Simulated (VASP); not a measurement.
# Na3HSe (Pm-3m) in VASP: further runs, part 2 of 2

VASP 6.6.1. Earlier steps stand in the parts before.

## Step 3: Single point, r2SCAN (18.21 Å³/atom)

This run uses another cell than the first one, of 18.21 Å³/atom.

File POSCAR:

```
Na3HSe
1.0
    4.4986724414      0.0000000000      0.0000000000
    0.0000000000      4.4986724414      0.0000000000
    0.0000000000      0.0000000000      4.4986724414
Na H Se
3 1 1
Direct
    0.0000000000      0.5000000000      0.5000000000
    0.5000000000      0.0000000000      0.5000000000
    0.5000000000      0.5000000000      0.0000000000
    0.5000000000      0.5000000000      0.5000000000
    0.0000000000      0.0000000000      0.0000000000
```

File INCAR.step1:

```
PREC     = Accurate       # precision mode
ENCUT    = 550            # plane-wave cutoff, eV
ISMEAR   = 0              # smearing method
SIGMA    = 0.05           # smearing width, eV
LREAL    = F              # projectors in reciprocal space
LASPH    = T              # aspherical terms in the spheres
NELM     = 120            # most SCF steps
NBANDS   = 22             # bands
GGA      = PE             # functional
ALGO     = Normal         # electronic algorithm
EDIFF    = 1E-5           # SCF threshold, eV
LWAVE    = T              # write WAVECAR
LCHARG   = F              # write CHGCAR
GGA_COMPAT= F
```

File INCAR.step2:

```
PREC     = Accurate       # precision mode
ENCUT    = 550            # plane-wave cutoff, eV
EDIFF    = 1E-6           # SCF threshold, eV
ISMEAR   = 0              # smearing method
SIGMA    = 0.05           # smearing width, eV
LREAL    = F              # projectors in reciprocal space
LASPH    = T              # aspherical terms in the spheres
NELM     = 120            # most SCF steps
ALGO     = Normal         # electronic algorithm
ISIF     = 2              # what is computed and relaxed
LWAVE    = F              # write WAVECAR
LCHARG   = F              # write CHGCAR
METAGGA  = R2SCAN         # meta-GGA
LMIXTAU  = T            
NBANDS   = 22             # bands
ISTART   = 1            
GGA_COMPAT= F
```

File KPOINTS:

```
regular mesh
0
Gamma
  6 6 6
```

Potentials or basis: VASP PAW PBE potentials, release 64 (Na_pv, H, Se).

Started as:

```console
cat potpaw_PBE.64/Na_pv/POTCAR potpaw_PBE.64/H/POTCAR potpaw_PBE.64/Se/POTCAR > POTCAR
cp INCAR.step1 INCAR
mpirun -np 1 vasp_std > vasp.out
cp INCAR.step2 INCAR
mpirun -np 1 vasp_std > vasp.out
```

OUTCAR:

```text
PREC = Accurate
   ENCUT = 550
   EDIFF = 1E-6
   ISMEAR = 0
   LREAL = F
   LASPH = T
   NELM = 120
   ISIF = 2
   METAGGA = R2SCAN
   ISTART = 1

 ion  position               nearest neighbor table
   1  0.000  0.500  0.500-
   2  0.500  0.000  0.500-
   3  0.500  0.500  0.000-
   4  0.500  0.500  0.500-
   5  0.000  0.000  0.000-

  LATTYP: Found a simple cubic cell.
 ALAT       =     4.4986724414

  Lattice vectors:

 A1 = (   4.4986724414,   0.0000000000,   0.0000000000)
 A2 = (   0.0000000000,   4.4986724414,   0.0000000000)
 A3 = (   0.0000000000,   0.0000000000,   4.4986724414)

Analysis of symmetry for initial positions (statically):
=====================================================================
 Subroutine PRICEL returns:
 Original cell was already a primitive cell.

 Routine SETGRP: Setting up the symmetry group for a
 simple cubic supercell.

 Subroutine GETGRP returns: Found 48 space group operations
 (whereof 48 operations were pure point group operations)
 out of a pool of 48 trial point group operations.

The static configuration has the point symmetry O_h .

Analysis of symmetry for dynamics (positions and initial velocities):
=====================================================================
 Subroutine PRICEL returns:
 Original cell was already a primitive cell.

 Routine SETGRP: Setting up the symmetry group for a
 simple cubic supercell.

 Subroutine GETGRP returns: Found 48 space group operations
 (whereof 48 operations were pure point group operations)
 out of a pool of 48 trial point group operations.

The dynamic configuration has the point symmetry O_h .

 Subroutine INISYM returns: Found 48 space group operations
 (whereof 48 operations are pure point group operations),
 and found     1 'primitive' translations

----------------------------------------------------------------------------------------

                                     Primitive cell

  volume of cell :      91.0444

  direct lattice vectors                    reciprocal lattice vectors
     4.498672441  0.000000000  0.000000000     0.222287800  0.000000000  0.000000000
     0.000000000  4.498672441  0.000000000     0.000000000  0.222287800  0.000000000
     0.000000000  0.000000000  4.498672441     0.000000000  0.000000000  0.222287800

  length of vectors
     4.498672441  4.498672441  4.498672441     0.222287800  0.222287800  0.222287800

  position of ions in fractional coordinates (direct lattice)
     0.000000000  0.500000000  0.500000000
     0.500000000  0.000000000  0.500000000
     0.500000000  0.500000000  0.000000000
     0.500000000  0.500000000  0.500000000
     0.000000000  0.000000000  0.000000000

  ion indices of the primitive-cell ions
   primitive index   ion index
                 1           1
                 2           2
                 3           3
                 4           4
                 5           5

----------------------------------------------------------------------------------------

 KPOINTS: regular mesh

Automatic generation of k-mesh.
 Grid dimensions read from file:
 generate k-points for:    6    6    6

 Generating k-lattice:

  Cartesian coordinates                     Fractional coordinates (reciprocal lattice)
     0.037047967  0.000000000  0.000000000     0.166666667  0.000000000  0.000000000
     0.000000000  0.037047967  0.000000000     0.000000000  0.166666667  0.000000000
     0.000000000  0.000000000  0.037047967     0.000000000  0.000000000  0.166666667

  Length of vectors
     0.037047967  0.037047967  0.037047967

  Shift w.r.t. Gamma in fractional coordinates (k-lattice)
     0.000000000  0.000000000  0.000000000

 Subroutine IBZKPT returns following result:
 ===========================================

 Found     20 irreducible k-points:

 Following reciprocal coordinates:
            Coordinates               Weight
  0.000000  0.000000  0.000000      1.000000
  0.166667  0.000000  0.000000      6.000000
  0.333333  0.000000  0.000000      6.000000
  0.500000  0.000000  0.000000      3.000000
  0.166667  0.166667  0.000000     12.000000
  0.333333  0.166667  0.000000     24.000000
[... 12 lines left out ...]
  0.500000  0.500000  0.333333      6.000000
  0.500000  0.500000  0.500000      1.000000
   k-points           NKPTS =     20   k-points in BZ     NKDIM =     20   number of bands    NBANDS=     22
   number of dos      NEDOS =    301   number of ions     NIONS =      5
   total plane-waves  NPLWV =  46656
   dimension x,y,z NGX =    36 NGY =   36 NGZ =   36
   dimension x,y,z NGXF=    72 NGYF=   72 NGZF=   72
   ions per type =               3   1   1
   NGX,Y,Z   is equivalent  to a cutoff of  13.30, 13.30, 13.30 a.u.
   NGXF,Y,Z  is equivalent  to a cutoff of  26.61, 26.61, 26.61 a.u.
 SYSTEM =  unknown system
   PREC   = accura    normal or accurate (medium, high low for compatibility)
   ISTART =      1    job   : 0-new  1-cont  2-samecut
   ICHARG =      0    charge: 1-file 2-atom 10-const
   ISPIN  =      1    spin polarized calculation?
   LNONCOLLINEAR =      F non collinear calculations
   LSORBIT =      F    spin-orbit coupling
   LASPH  =      T    aspherical Exc in radial PAW
   ENCUT  =  550.0 eV  40.42 Ry    6.36 a.u.   8.60  8.60  8.60*2*pi/ulx,y,z
   NELM   =    120;   NELMIN=  2; NELMDL=  0     # of ELM steps
   EDIFF  = 0.1E-05   stopping-criterion for ELM
   LREAL  =      F    real-space projection
   EDIFFG = 0.1E-04   stopping-criterion for IOM
   NSW    =      0    number of steps for IOM
   IBRION =     -1    ionic relax: 0-MD 1-quasi-New 2-CG
   NFREE  =      0    steps in history (QN), initial steepest desc. (CG)
   ISIF   =      2    stress and relaxation
   ISYM   =      2    0-nonsym 1-usesym 2-fastsym
   POTIM  = 0.5000    time-step for ionic-motion
   TEBEG  =    0.0;   TEEND  =   0.0 temperature during run
   PSTRESS=    0.0 pullay stress
   NELECT =      28.0000    total number of electrons
   NUPDOWN=      -1.0000    fix difference up-down
   EMIN   =  10.00;   EMAX   =-10.00  energy-range for DOS
   EFERMI =   0.00;   METHOD = LEGACY
   ISMEAR =     0;   SIGMA  =   0.05  broadening in eV -4-tet -1-fermi 0-gaus
   EFERMI_NEDOS =   21; number of points for ismear=-14 and -15
   IALGO  =     38    algorithm
   IMIX   =      4    mixing-type and parameters
     AMIX     =   0.40;   BMIX     =  1.00
     AMIX_MAG =   1.60;   BMIX_MAG =  1.00
  volume/ion in A,a.u.               =      18.21       122.88
  Fermi-wavevector in a.u.,A,eV,Ry     =   1.105036  2.088215 16.614139  1.221105
  Thomas-Fermi vector in A             =   2.241517
   LORBIT       =      0    0 simple, 1 ext, 2 COOP (PROOUT), +10 PAW based schemes
   METAGGA = R2SCAN    functional components
   LHFCALC =     F    Hartree Fock is set to
   AEXX    =    0.0000 exact exchange contribution
   IVDW    =     0    specifies the selected vdW correction
   LEPSILON=     F    determine dielectric tensor
   LRPA    =     F    only Hartree local field effects (RPA)
 non-spin polarized calculation
 Gauss-broadening in eV      SIGMA  =   0.05
  energy-cutoff  :      550.00
  volume of cell :       91.04
 maximum number of plane-waves:      2721
 NGX is ok and might be reduce to    36

 number of electron      27.9999952 magnetization

 Free energy of the ion-electron system (eV)
  ---------------------------------------------------
  ext. energy  EPLUGINS =         0.00000000
  ---------------------------------------------------
  free energy    TOTEN  =       -32.73099229 eV

  energy without entropy =      -32.73099229  energy(sigma->0) =      -32.73099229

 E-fermi :   0.7020     XC(G=0):  -8.8547

 val. band max:        0.4567689682   @ k =   0.5000   0.5000   0.0000
 cond. band min:       4.0717511312   @ k =   0.5000   0.0000   0.0000
 fundamental gap:      3.6149821631
 Fermi energy:         0.7020398824

 k-point     1 :       0.0000    0.0000    0.0000
  band No.  band energies     occupation
      1     -23.3693      2.00000
      2     -23.3693      2.00000
      3     -23.3693      2.00000
      4     -23.3037      2.00000
      5     -23.3037      2.00000
      6     -23.3037      2.00000
[... 474 lines left out ...]
      6     -23.2696      2.00000
[... 14 lines left out ...]
     21      12.6995      0.00000
     22      13.0173      0.00000

------------------------ aborting loop because EDIFF is reached ----------------------------------------

  FORCE on cell =-STRESS in cart. coord.  units (eV):
  Direction    XX          YY          ZZ          XY          YZ          ZX
  --------------------------------------------------------------------------------------
  -------------------------------------------------------------------------------------
  Total       -0.1167966     -0.1167966     -0.1167966     -0.0000000     -0.0000000     -0.0000000
  in kB       -2.0553584     -2.0553584     -2.0553584     -0.0000000     -0.0000000     -0.0000000
  external PRESSURE =      -2.0553584 kB  Pullay stress =       0.0000000 kB

 VOLUME and BASIS-vectors are now :
 -----------------------------------------------------------------------------
  energy-cutoff  :      550.00
  volume of cell :       91.04
      direct lattice vectors                 reciprocal lattice vectors
     4.498672441  0.000000000  0.000000000     0.222287800  0.000000000  0.000000000
     0.000000000  4.498672441  0.000000000     0.000000000  0.222287800  0.000000000
     0.000000000  0.000000000  4.498672441     0.000000000  0.000000000  0.222287800

 POSITION                                       TOTAL-FORCE (eV/Angst)
 -----------------------------------------------------------------------------------
      0.00000      2.24934      2.24934         0.000000      0.000000      0.000000
      2.24934      0.00000      2.24934         0.000000      0.000000      0.000000
      2.24934      2.24934      0.00000         0.000000      0.000000      0.000000
      2.24934      2.24934      2.24934         0.000000      0.000000      0.000000
      0.00000      0.00000      0.00000         0.000000      0.000000      0.000000
 -----------------------------------------------------------------------------------
    total drift:                                0.000000      0.000000      0.000000

  FREE ENERGIE OF THE ION-ELECTRON SYSTEM (eV)
  ---------------------------------------------------
  free  energy   TOTEN  =       -32.7309922852 eV

  energy  without entropy=      -32.7309922852  energy(sigma->0) =      -32.73099229
```

Wall time 98 s (1 thread of Intel Xeon 8481C, shared host); peak memory 0.23 GiB.

What came out:

| Property | Result |
| --- | --- |
| Free energy | -32.7310 eV |
| Pressure | -0.2 GPa |
| Band gap on the k mesh | 3.62 eV (least direct gap 3.75 eV) |

Caveat: the PAW data sets were made with another functional, which shifts forces and pressure a little.
